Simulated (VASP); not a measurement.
# Lu (Pm-3m) in VASP: notebook

The runs below take Lu through electric field gradients, with PBE.

Program: VASP 6.6.1. These are calculated values, not measurements. Logs are shortened: lines on timing, memory, paths and dates and some standing lists are left out, and cuts for length are marked.

### 1 The cell of the first run

It takes space group Pm-3m (No. 221, cubic). Conventional cell: a = 3.235 Å, b = 3.235 Å, c = 3.235 Å, α = 90.00°, β = 90.00°, γ = 90.00°. Lu (site symmetry m-3m) has 6 Lu at 3.23 Å within 4.3 Å.

This isn't the form of Lu at room conditions, which is hcp.

### 2 Electric field gradients, PBE (33.84 Å³/atom)

Input file INCAR:

```
PREC = Accurate
ENCUT = 520
EDIFF = 1E-8
ISMEAR = -1
SIGMA = 0.03
LREAL = F
LASPH = T
NELM = 100
ALGO = Normal
ISIF = 2
LWAVE = F
LCHARG = F
GGA = PE
LEFG = T
NBANDS = 18
```

Input file KPOINTS:

```
Automatic mesh
0
Gamma
  13 13 13
```

Input file POSCAR:

```
Lu
1.0
    3.2345446773      0.0000000000      0.0000000000
    0.0000000000      3.2345446773      0.0000000000
    0.0000000000      0.0000000000      3.2345446773
Lu
1
Direct
    0.0000000000      0.0000000000      0.0000000000
```

Potentials or basis: VASP PAW PBE potentials, release 64 (Lu).

Launch:

```sh
> cat potpaw_PBE.64/Lu/POTCAR > POTCAR
> mpirun -np 1 vasp_std > vasp.out
```

OUTCAR:

```text
PREC = Accurate
   ENCUT = 520
   EDIFF = 1E-8
   ISMEAR = -1
   LREAL = F
   LASPH = T
   NELM = 100
   ISIF = 2
   GGA = PE

 ion  position               nearest neighbor table
   1  0.000  0.000  0.000-

  LATTYP: Found a simple cubic cell.
 ALAT       =     3.2345446773

  Lattice vectors:

 A1 = (   3.2345446773,   0.0000000000,   0.0000000000)
 A2 = (   0.0000000000,   3.2345446773,   0.0000000000)
 A3 = (   0.0000000000,   0.0000000000,   3.2345446773)

Analysis of symmetry for initial positions (statically):
=====================================================================
 Subroutine PRICEL returns:
 Original cell was already a primitive cell.

 Routine SETGRP: Setting up the symmetry group for a
 simple cubic supercell.

 Subroutine GETGRP returns: Found 48 space group operations
 (whereof 48 operations were pure point group operations)
 out of a pool of 48 trial point group operations.

The static configuration has the point symmetry O_h .

Analysis of symmetry for dynamics (positions and initial velocities):
=====================================================================
 Subroutine PRICEL returns:
 Original cell was already a primitive cell.

 Routine SETGRP: Setting up the symmetry group for a
 simple cubic supercell.

 Subroutine GETGRP returns: Found 48 space group operations
 (whereof 48 operations were pure point group operations)
 out of a pool of 48 trial point group operations.

The dynamic configuration has the point symmetry O_h .

 Subroutine INISYM returns: Found 48 space group operations
 (whereof 48 operations are pure point group operations),
 and found     1 'primitive' translations

----------------------------------------------------------------------------------------

                                     Primitive cell

  volume of cell :      33.8407

  direct lattice vectors                    reciprocal lattice vectors
     3.234544677  0.000000000  0.000000000     0.309162525  0.000000000  0.000000000
     0.000000000  3.234544677  0.000000000     0.000000000  0.309162525  0.000000000
     0.000000000  0.000000000  3.234544677     0.000000000  0.000000000  0.309162525

  length of vectors
[... 110 lines left out ...]
   LRPA    =     F    only Hartree local field effects (RPA)
 non-spin polarized calculation
  energy-cutoff  :      520.00
  volume of cell :       33.84
 maximum number of plane-waves:       929
   NGX = 13   NGY = 13   NGZ = 13

 number of electron      25.0000028 magnetization

 Free energy of the ion-electron system (eV)
  ---------------------------------------------------
  ext. energy  EPLUGINS =         0.00000000
  ---------------------------------------------------
  free energy    TOTEN  =        -3.66640578 eV

  energy without entropy =       -3.65958961  energy(sigma->0) =       -3.66299769

 E-fermi :   1.6291     XC(G=0):  -9.9243

 val. band max:        1.6284682307   @ k =   0.1538   0.0769   0.0000
 cond. band min:       1.6308668654   @ k =   0.2308   0.0769   0.0000
 fundamental gap:      0.0023986346
 Fermi energy:         1.6290927273

 k-point     1 :       0.0000    0.0000    0.0000
  band No.  band energies     occupation
      1     -55.1629      2.00000
      2     -25.5873      2.00000
      3     -25.5873      2.00000
      4     -25.5873      2.00000
      5      -3.9497      2.00000
      6      -3.8642      2.00000
[... 481 lines left out ...]
      5      -3.8998      2.00000
      6      -3.8873      2.00000
[... 10 lines left out ...]
     17       5.9229      0.00000
     18       9.5741      0.00000

 [... further k-points ...]

------------------------ aborting loop because EDIFF is reached ----------------------------------------

  FORCE on cell =-STRESS in cart. coord.  units (eV):
  Direction    XX          YY          ZZ          XY          YZ          ZX
  --------------------------------------------------------------------------------------
  -------------------------------------------------------------------------------------
  Total       -0.1620085     -0.1620085     -0.1620085     -0.0000000     -0.0000000      0.0000000
  in kB       -7.6702384     -7.6702384     -7.6702384     -0.0000000     -0.0000000      0.0000000
  external PRESSURE =      -7.6702384 kB  Pullay stress =       0.0000000 kB

 VOLUME and BASIS-vectors are now :
 -----------------------------------------------------------------------------
  energy-cutoff  :      520.00
  volume of cell :       33.84
      direct lattice vectors                 reciprocal lattice vectors
     3.234544677  0.000000000  0.000000000     0.309162525  0.000000000  0.000000000
     0.000000000  3.234544677  0.000000000     0.000000000  0.309162525  0.000000000
     0.000000000  0.000000000  3.234544677     0.000000000  0.000000000  0.309162525

 POSITION                                       TOTAL-FORCE (eV/Angst)
 -----------------------------------------------------------------------------------
      0.00000      0.00000      0.00000         0.000000      0.000000      0.000000
 -----------------------------------------------------------------------------------
    total drift:                                0.000000      0.000000      0.000000

  FREE ENERGIE OF THE ION-ELECTRON SYSTEM (eV)
  ---------------------------------------------------
  free  energy   TOTEN  =        -3.6664057750 eV

  energy  without entropy=       -3.6595896113  energy(sigma->0) =       -3.66299769

 Electric field gradients (V/A^2)
---------------------------------------------------------------------
 ion       V_xx      V_yy      V_zz      V_xy      V_xz      V_yz
---------------------------------------------------------------------
   1      -0.000    -0.000    -0.000    -0.000     0.000    -0.000
---------------------------------------------------------------------

 Electric field gradients after diagonalization (V/A^2)
 (convention: |V_zz| > |V_xx| > |V_yy|)
----------------------------------------------------------------------
 ion       V_xx      V_yy      V_zz     asymmetry (V_yy - V_xx)/ V_zz
----------------------------------------------------------------------
   1      -0.000    -0.000    -0.000      -0.055
----------------------------------------------------------------------

           NMR quadrupolar parameters

 Cq : quadrupolar parameter    Cq=e*Q*V_zz/h
 eta: asymmetry parameters     (V_yy - V_xx)/ V_zz
 Q  : nuclear electric quadrupole moment in mb (millibarn)
----------------------------------------------------------------------
 ion       Cq(MHz)       eta       Q (mb)
----------------------------------------------------------------------
   1      -0.000      -0.055       1.000
----------------------------------------------------------------------
```

OSZICAR:

```text
N       E                     dE             d eps       ncg     rms          rms(c)
DAV:   1     0.916760867392E+02    0.91676E+02   -0.10445E+04  3754   0.455E+03
DAV:   2     0.275620262456E+01   -0.88920E+02   -0.87085E+02  3192   0.368E+02
DAV:   3    -0.350547237920E+01   -0.62617E+01   -0.61721E+01  3428   0.744E+01
DAV:   4    -0.375799385404E+01   -0.25252E+00   -0.25076E+00  4380   0.123E+01
DAV:   5    -0.376392525216E+01   -0.59314E-02   -0.59293E-02  3590   0.154E+00    0.292E+00
DAV:   6    -0.368840680955E+01    0.75518E-01   -0.17954E-01  4590   0.574E+00    0.132E+00
DAV:   7    -0.366747343554E+01    0.20933E-01   -0.40525E-02  4514   0.131E+00    0.224E-01
DAV:   8    -0.366617909874E+01    0.12943E-02   -0.45895E-03  4502   0.732E-01    0.887E-02
DAV:   9    -0.366640490243E+01   -0.22580E-03   -0.45336E-04  4702   0.201E-01    0.108E-02
DAV:  10    -0.366640594404E+01   -0.10416E-05   -0.20817E-05  3978   0.379E-02    0.409E-03
DAV:  11    -0.366640610838E+01   -0.16434E-06   -0.16820E-06  3970   0.869E-03    0.370E-03
DAV:  12    -0.366640591572E+01    0.19266E-06   -0.37741E-07  4570   0.690E-03    0.114E-03
DAV:  13    -0.366640582979E+01    0.85935E-07   -0.24337E-08  3030   0.149E-03    0.480E-04
DAV:  14    -0.366640577517E+01    0.54617E-07   -0.50177E-09  1806   0.913E-04    0.152E-05
DAV:  15    -0.366640577503E+01    0.14006E-09   -0.13621E-09  1728   0.336E-04
   1 F= -.36664058E+01 E0= -.36629977E+01  d E =-.681616E-02
```

stdout:

```text
POSCAR found type information on POSCAR Lu
 POSCAR found :  1 types and       1 ions
 scaLAPACK will be used
 LDA part: xc-table for (Slater+PW92), standard interpolation
 POSCAR, INCAR and KPOINTS ok, starting setup
 FFT: planning ... GRIDC
 FFT: planning ... GRID_SOFT
 FFT: planning ... GRID
 WAVECAR not read
 entering main loop
ion   1
```

Wall time 19 s (1 thread of Intel Xeon 8481C, shared host); peak memory 0.18 GiB.

Results:

* Free energy: -3.6664 eV
* Pressure: -0.8 GPa
* Band gap on the k mesh: zero (an odd number of electrons rules out a gap without spin polarisation)
* Largest electric field gradient by atom: under 0.05 V/Å² on every atom

Caveat: spin-orbit coupling is left out, which moves the levels of the heavy elements.

### 3 Electric field gradients, PBE (30.90 Å³/atom)

This run uses another cell than the first one, of 30.90 Å³/atom.

Input file INCAR:

```
SYSTEM = Lu
ALGO = Normal
EDIFF = 1E-8
ENCUT = 520
GGA = PE
ISIF = 2
ISMEAR = -1
LASPH = .TRUE.
LCHARG = .FALSE.
LEFG = .TRUE.
LREAL = .FALSE.
LWAVE = .FALSE.
NBANDS = 18
NELM = 100
PREC = Accurate
SIGMA = 0.03
```

Input file KPOINTS:

```
k-points
0
G
  13 13 13
  0 0 0
```

Input file POSCAR:

```
Lu
1.0
    3.1380053472      0.0000000000      0.0000000000
    0.0000000000      3.1380053472      0.0000000000
    0.0000000000      0.0000000000      3.1380053472
Lu
1
Direct
    0.0000000000      0.0000000000      0.0000000000
```

Potentials or basis: VASP PAW PBE potentials, release 64 (Lu).

Launch:

```sh
> cat potpaw_PBE.64/Lu/POTCAR > POTCAR
> mpirun -np 1 vasp_std > vasp.out
```

OUTCAR:

```text
SYSTEM = Lu
   EDIFF = 1E-8
   ENCUT = 520
   GGA = PE
   ISIF = 2
   ISMEAR = -1
   LASPH = .TRUE.
   LREAL = .FALSE.
   NELM = 100
   PREC = Accurate

 ion  position               nearest neighbor table
   1  0.000  0.000  0.000-

  LATTYP: Found a simple cubic cell.
 ALAT       =     3.1380053472

  Lattice vectors:

 A1 = (   3.1380053472,   0.0000000000,   0.0000000000)
 A2 = (   0.0000000000,   3.1380053472,   0.0000000000)
 A3 = (   0.0000000000,   0.0000000000,   3.1380053472)

[... 708 lines left out ...]
    total drift:                                0.000000     -0.000000      0.000000

  FREE ENERGIE OF THE ION-ELECTRON SYSTEM (eV)
  ---------------------------------------------------
  free  energy   TOTEN  =        -3.6544529973 eV

  energy  without entropy=       -3.6483130175  energy(sigma->0) =       -3.65138301

 Electric field gradients (V/A^2)
---------------------------------------------------------------------
 ion       V_xx      V_yy      V_zz      V_xy      V_xz      V_yz
---------------------------------------------------------------------
   1      -0.000    -0.000     0.000    -0.000     0.000     0.000
---------------------------------------------------------------------

 Electric field gradients after diagonalization (V/A^2)
 (convention: |V_zz| > |V_xx| > |V_yy|)
----------------------------------------------------------------------
 ion       V_xx      V_yy      V_zz     asymmetry (V_yy - V_xx)/ V_zz
----------------------------------------------------------------------
   1      -0.000     0.000    -0.000      -0.514
----------------------------------------------------------------------

           NMR quadrupolar parameters

 Cq : quadrupolar parameter    Cq=e*Q*V_zz/h
 eta: asymmetry parameters     (V_yy - V_xx)/ V_zz
 Q  : nuclear electric quadrupole moment in mb (millibarn)
----------------------------------------------------------------------
 ion       Cq(MHz)       eta       Q (mb)
----------------------------------------------------------------------
   1      -0.000      -0.514       1.000
----------------------------------------------------------------------
```

stdout:

```text
POSCAR found type information on POSCAR Lu
 POSCAR found :  1 types and       1 ions
 scaLAPACK will be used
 LDA part: xc-table for (Slater+PW92), standard interpolation
 POSCAR, INCAR and KPOINTS ok, starting setup
 FFT: planning ... GRIDC
 FFT: planning ... GRID_SOFT
 FFT: planning ... GRID
 WAVECAR not read
 entering main loop
ion   1
```

Run time: 23 s. Hardware: 1 thread of Intel Xeon 8481C, shared host; peak memory 0.18 GiB.

What came out:

| Item | Value |
| --- | --- |
| Free energy | -3.6545 eV |
| Pressure | 2.1 GPa |
| Band gap on the k mesh | zero (an odd number of electrons rules out a gap without spin polarisation) |
| Largest electric field gradient by atom | under 0.05 V/Å² on every atom |

Levels at points of the mesh, in eV from the Fermi level:
```
           k point  band 8  band 9  band 10  band 11  band 12  band 13  band 14  band 15  band 16  band 17
(0.00, 0.00, 0.00)   -5.35   -5.32    -5.32    -5.32    -5.28    -0.48    -0.48     6.37     6.37     6.37
```

Caveat: spin-orbit coupling is left out, which moves the levels of the heavy elements.

[end of part 1 of 2]

The gap in the log of VASP goes by the Fermi energy; the results here count the filled bands.